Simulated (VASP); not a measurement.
# MgB2 (P6/mmm) in VASP: single point with PBE

Aim: the single point of MgB2 with PBE.

Program: VASP 6.6.1. These are calculated values, not measurements. Logs are shortened: lines on timing, memory, paths and dates and some standing lists are left out, and cuts for length are marked.

## 1. The cell of the first run

Symmetry: P6/mmm, No. 191, hexagonal system. The conventional cell has a = 3.079 Å, b = 3.079 Å, c = 3.516 Å, α = 90.00°, β = 90.00°, γ = 120.00°. Mg (site symmetry 6/mmm) has 12 B at 2.50 Å and 6 Mg at 3.08 Å within 3.3 Å. Within 2.4 Å of B (site symmetry -6m2) lie 3 B at 1.78 Å.

## 2. Single point, PBE

Contents of INCAR:

```
PREC = Accurate
ENCUT = 600
EDIFF = 1E-6
ISMEAR = 0
SIGMA = 0.1
LREAL = False
LASPH = True
NELM = 120
ALGO = Normal
ISIF = 2
LWAVE = False
LCHARG = True
GGA = PE
LELF = True
LVHAR = True
NBANDS = 11
GGA_COMPAT = False
```

Contents of KPOINTS:

```
regular mesh
0
Gamma
  6 6 6
```

Contents of POSCAR:

```
MgB2
1.0
    3.0785999233      0.0000000000      0.0000000000
   -1.5392999616      2.6661457416      0.0000000000
    0.0000000000      0.0000000000      3.5161383006
Mg B
1 2
Direct
    0.0000000000      0.0000000000      0.0000000000
    0.3333333333      0.6666666667      0.5000000000
    0.6666666667      0.3333333333      0.5000000000
```

Potentials or basis: VASP PAW PBE potentials, release 64 (Mg, B).

The run is started by

```console
$ cat potpaw_PBE.64/Mg/POTCAR potpaw_PBE.64/B/POTCAR > POTCAR
$ mpirun -np 1 vasp_std > vasp.out
```

OUTCAR:

```text
PREC = Accurate
   ENCUT = 600
   EDIFF = 1E-6
   ISMEAR = 0
   LREAL = False
   LASPH = True
   NELM = 120
   ISIF = 2
   GGA = PE

 ion  position               nearest neighbor table
   1  0.000  0.000  0.000-   2 2.50   3 2.50   2 2.50   3 2.50   2 2.50   2 2.50   3 2.50   3 2.50
                             3 2.50   3 2.50   2 2.50   2 2.50
   2  0.333  0.667  0.500-   3 1.78   3 1.78   3 1.78   1 2.50   1 2.50   1 2.50   1 2.50   1 2.50
                             1 2.50
   3  0.667  0.333  0.500-   2 1.78   2 1.78   2 1.78   1 2.50   1 2.50   1 2.50   1 2.50   1 2.50
                             1 2.50

  LATTYP: Found a hexagonal cell.
 ALAT       =     3.0785999233
 C/A-ratio  =     1.1421225194

  Lattice vectors:

 A1 = (   3.0785999233,   0.0000000000,   0.0000000000)
 A2 = (  -1.5392999616,   2.6661457416,   0.0000000000)
 A3 = (   0.0000000000,   0.0000000000,   3.5161383006)

Analysis of symmetry for initial positions (statically):
=====================================================================
 Subroutine PRICEL returns:
 Original cell was already a primitive cell.

 Routine SETGRP: Setting up the symmetry group for a
 hexagonal supercell.

 Subroutine GETGRP returns: Found 24 space group operations
 (whereof 24 operations were pure point group operations)
 out of a pool of 24 trial point group operations.

The static configuration has the point symmetry D_6h.

Analysis of symmetry for dynamics (positions and initial velocities):
=====================================================================
 Subroutine PRICEL returns:
 Original cell was already a primitive cell.

 Routine SETGRP: Setting up the symmetry group for a
 hexagonal supercell.

 Subroutine GETGRP returns: Found 24 space group operations
 (whereof 24 operations were pure point group operations)
 out of a pool of 24 trial point group operations.

The dynamic configuration has the point symmetry D_6h.

 Subroutine INISYM returns: Found 24 space group operations
 (whereof 24 operations are pure point group operations),
 and found     1 'primitive' translations

----------------------------------------------------------------------------------------

                                     Primitive cell

  volume of cell :      28.8604

  direct lattice vectors                    reciprocal lattice vectors
     3.078599923  0.000000000  0.000000000     0.324822980  0.187536635  0.000000000
    -1.539299962  2.666145742  0.000000000     0.000000000  0.375073269  0.000000000
     0.000000000  0.000000000  3.516138301     0.000000000  0.000000000  0.284402920

  length of vectors
     3.078599923  3.078599923  3.516138301     0.375073269  0.375073269  0.284402920

  position of ions in fractional coordinates (direct lattice)
     0.000000000  0.000000000  0.000000000
     0.333333333  0.666666667  0.500000000
     0.666666667  0.333333333  0.500000000

  ion indices of the primitive-cell ions
   primitive index   ion index
                 1           1
                 2           2
                 3           3

----------------------------------------------------------------------------------------

 KPOINTS: regular mesh

Automatic generation of k-mesh.
 Grid dimensions read from file:
 generate k-points for:    6    6    6

 Generating k-lattice:

  Cartesian coordinates                     Fractional coordinates (reciprocal lattice)
     0.054137163  0.031256106  0.000000000     0.166666667  0.000000000  0.000000000
     0.000000000  0.062512212  0.000000000     0.000000000  0.166666667  0.000000000
     0.000000000  0.000000000  0.047400487     0.000000000  0.000000000  0.166666667

  Length of vectors
     0.062512212  0.062512212  0.047400487

  Shift w.r.t. Gamma in fractional coordinates (k-lattice)
     0.000000000  0.000000000  0.000000000

 Subroutine IBZKPT returns following result:
 ===========================================

 Found     28 irreducible k-points:

 Following reciprocal coordinates:
            Coordinates               Weight
  0.000000  0.000000  0.000000      1.000000
  0.166667  0.000000  0.000000      6.000000
  0.333333 -0.000000  0.000000      6.000000
  0.500000 -0.000000  0.000000      3.000000
  0.166667  0.166667  0.000000      6.000000
  0.333333  0.166667  0.000000     12.000000
[... 16 lines left out ...]
  0.166667  0.000000  0.500000      6.000000
  0.333333 -0.000000  0.500000      6.000000
 [... further k-points ...]
   k-points           NKPTS =     28   k-points in BZ     NKDIM =     28   number of bands    NBANDS=     11
   number of dos      NEDOS =    301   number of ions     NIONS =      3
   total plane-waves  NPLWV =  21952
   dimension x,y,z NGX =    28 NGY =   28 NGZ =   28
   dimension x,y,z NGXF=    56 NGYF=   56 NGZF=   56
   ions per type =               1   2
   NGX,Y,Z   is equivalent  to a cutoff of  15.12, 15.12, 13.24 a.u.
   NGXF,Y,Z  is equivalent  to a cutoff of  30.24, 30.24, 26.48 a.u.
 SYSTEM =  unknown system
   PREC   = accura    normal or accurate (medium, high low for compatibility)
   ISTART =      0    job   : 0-new  1-cont  2-samecut
   ICHARG =      2    charge: 1-file 2-atom 10-const
   ISPIN  =      1    spin polarized calculation?
   LNONCOLLINEAR =      F non collinear calculations
   LSORBIT =      F    spin-orbit coupling
   LASPH  =      T    aspherical Exc in radial PAW
   ENCUT  =  600.0 eV  44.10 Ry    6.64 a.u.   6.15  6.15  7.02*2*pi/ulx,y,z
   NELM   =    120;   NELMIN=  2; NELMDL= -5     # of ELM steps
   EDIFF  = 0.1E-05   stopping-criterion for ELM
   LREAL  =      F    real-space projection
   EDIFFG = 0.1E-04   stopping-criterion for IOM
   NSW    =      0    number of steps for IOM
   IBRION =     -1    ionic relax: 0-MD 1-quasi-New 2-CG
   NFREE  =      0    steps in history (QN), initial steepest desc. (CG)
   ISIF   =      2    stress and relaxation
   ISYM   =      2    0-nonsym 1-usesym 2-fastsym
   POTIM  = 0.5000    time-step for ionic-motion
   TEBEG  =    0.0;   TEEND  =   0.0 temperature during run
   PSTRESS=    0.0 pullay stress
   NELECT =       8.0000    total number of electrons
   NUPDOWN=      -1.0000    fix difference up-down
   EMIN   =  10.00;   EMAX   =-10.00  energy-range for DOS
   EFERMI =   0.00;   METHOD = LEGACY
   ISMEAR =     0;   SIGMA  =   0.10  broadening in eV -4-tet -1-fermi 0-gaus
   EFERMI_NEDOS =   21; number of points for ismear=-14 and -15
   IALGO  =     38    algorithm
   IMIX   =      4    mixing-type and parameters
     AMIX     =   0.40;   BMIX     =  1.00
     AMIX_MAG =   1.60;   BMIX_MAG =  1.00
  volume/ion in A,a.u.               =       9.62        64.92
  Fermi-wavevector in a.u.,A,eV,Ry     =   1.067424  2.017140 15.502408  1.139395
  Thomas-Fermi vector in A             =   2.203040
   LORBIT       =      0    0 simple, 1 ext, 2 COOP (PROOUT), +10 PAW based schemes
   GGA     = PE    functional components
   LHFCALC =     F    Hartree Fock is set to
   AEXX    =    0.0000 exact exchange contribution
   IVDW    =     0    specifies the selected vdW correction
   LEPSILON=     F    determine dielectric tensor
   LRPA    =     F    only Hartree local field effects (RPA)
 non-spin polarized calculation
 Gauss-broadening in eV      SIGMA  =   0.10
  energy-cutoff  :      600.00
  volume of cell :       28.86
 maximum number of plane-waves:       986
 NGX is ok and might be reduce to    28

 number of electron       8.0000000 magnetization

 Free energy of the ion-electron system (eV)
  ---------------------------------------------------
  ext. energy  EPLUGINS =         0.00000000
  ---------------------------------------------------
  free energy    TOTEN  =       -15.33317506 eV

  energy without entropy =      -15.32989937  energy(sigma->0) =      -15.33153722

 E-fermi :   5.3893     XC(G=0): -10.9323

 val. band max:        5.1317233791   @ k =   0.1667   0.0000   0.5000
 cond. band min:       5.3905734321   @ k =   0.3333   0.1667   0.0000
 fundamental gap:      0.2588500530
 Fermi energy:         5.3892802860

 k-point     1 :       0.0000    0.0000    0.0000
  band No.  band energies     occupation
      1      -7.1282      2.00000
      2       2.3659      2.00000
      3       5.7014      0.00001
      4       5.7014      0.00001
      5       6.9648      0.00000
      6      11.6567      0.00000
      7      11.6567      0.00000
      8      13.4561      0.00000
      9      15.3049      0.00000
     10      18.0449      0.00000
     11      21.4855      0.00000

 k-point     2 :       0.1667    0.0000    0.0000
  band No.  band energies     occupation
      1      -6.6454      2.00000
      2       2.8356      2.00000
      3       3.6499      2.00000
      4       4.7878      2.00000
      5       7.4053      0.00000
      6      11.1772      0.00000
      7      13.5380      0.00000
      8      13.7209      0.00000
      9      14.3765      0.00000
     10      19.9193      0.00000
     11      20.1676      0.00000

 k-point     3 :       0.3333   -0.0000    0.0000
  band No.  band energies     occupation
      1      -5.2214      2.00000
      2       0.2230      2.00000
      3       3.6036      2.00000
      4       4.1784      2.00000
      5       8.5760      0.00000
      6      10.3462      0.00000
      7      10.5295      0.00000
      8      13.9937      0.00000
      9      17.3368      0.00000
     10      18.5159      0.00000
     11      19.7559      0.00000
[... 267 lines left out ...]
 k-point    23 :       0.1667    0.0000    0.5000
  band No.  band energies     occupation
      1      -5.4019      2.00000
      2      -1.6009      2.00000
      3       4.2002      2.00000
      4       5.1317      1.99973
      5      10.5127      0.00000
      6      11.8547      0.00000
      7      13.9232      0.00000
      8      15.6462      0.00000
      9      15.9742      0.00000
     10      16.3840      0.00000
     11      16.8389      0.00000

 k-point    24 :       0.3333   -0.0000    0.5000
  band No.  band energies     occupation
      1      -4.0969      2.00000
      2      -0.0203      2.00000
      3       0.9841      2.00000
      4       3.9106      2.00000
      5       6.5866      0.00000
      6      11.3085      0.00000
      7      14.6774      0.00000
      8      14.7319      0.00000
      9      17.2705      0.00000
     10      17.9068      0.00000
     11      18.8767      0.00000

 [... further k-points ...]

------------------------ aborting loop because EDIFF is reached ----------------------------------------

  FORCE on cell =-STRESS in cart. coord.  units (eV):
  Direction    XX          YY          ZZ          XY          YZ          ZX
  --------------------------------------------------------------------------------------
  -------------------------------------------------------------------------------------
  Total        0.0494390      0.0494390     -0.2413796      0.0000000     -0.0000000     -0.0000000
  in kB        2.7445887      2.7445887    -13.4001019      0.0000000     -0.0000000     -0.0000000
  external PRESSURE =      -2.6369748 kB  Pullay stress =       0.0000000 kB

 VOLUME and BASIS-vectors are now :
 -----------------------------------------------------------------------------
  energy-cutoff  :      600.00
  volume of cell :       28.86
      direct lattice vectors                 reciprocal lattice vectors
     3.078599923  0.000000000  0.000000000     0.324822980  0.187536635  0.000000000
    -1.539299962  2.666145742  0.000000000     0.000000000  0.375073269  0.000000000
     0.000000000  0.000000000  3.516138301     0.000000000  0.000000000  0.284402920

 POSITION                                       TOTAL-FORCE (eV/Angst)
 -----------------------------------------------------------------------------------
      0.00000      0.00000      0.00000        -0.000000      0.000000     -0.000000
     -0.00000      1.77743      1.75807         0.000000     -0.000000      0.000000
      1.53930      0.88872      1.75807        -0.000000      0.000000     -0.000000
 -----------------------------------------------------------------------------------
    total drift:                                0.000000      0.000000     -0.000000

  FREE ENERGIE OF THE ION-ELECTRON SYSTEM (eV)
  ---------------------------------------------------
  free  energy   TOTEN  =       -15.3331750646 eV

  energy  without entropy=      -15.3298993704  energy(sigma->0) =      -15.33153722
```

Run time: 8.7 s. Hardware: 1 thread of Intel Xeon 8481C, shared host; peak memory 0.16 GiB.

Results:

| Property | Result |
| --- | --- |
| Free energy | -15.3332 eV |
| Pressure | -0.3 GPa |
| Band gap on the k mesh | zero (bands 4 and 5 overlap by 3.83 eV) |

Stress tensor (GPa, compression positive):
```
 0.27  0.00  0.00
 0.00  0.27  0.00
 0.00  0.00 -1.34
```

Levels at points of the mesh, in eV from the Fermi level:
```tsv
k point	band 2	band 3	band 4	band 5	band 6	band 7
(0.00, 0.00, 0.00)	-3.02	0.31	0.31	1.58	6.27	6.27
(0.50, 0.00, 0.00)	-7.91	-2.23	0.14	3.01	3.81	5.26
(0.00, 0.00, 0.50)	-7.54	0.69	0.69	6.60	6.60	7.90
(0.50, 0.00, 0.50)	-6.99	-3.67	-1.94	-1.39	5.68	8.73
```

Caveat: the k points lie up to 0.39 Å⁻¹ apart, too coarse for converged energies and pressures of a metal.

The gap in the log of VASP goes by the Fermi energy; the results here count the filled bands.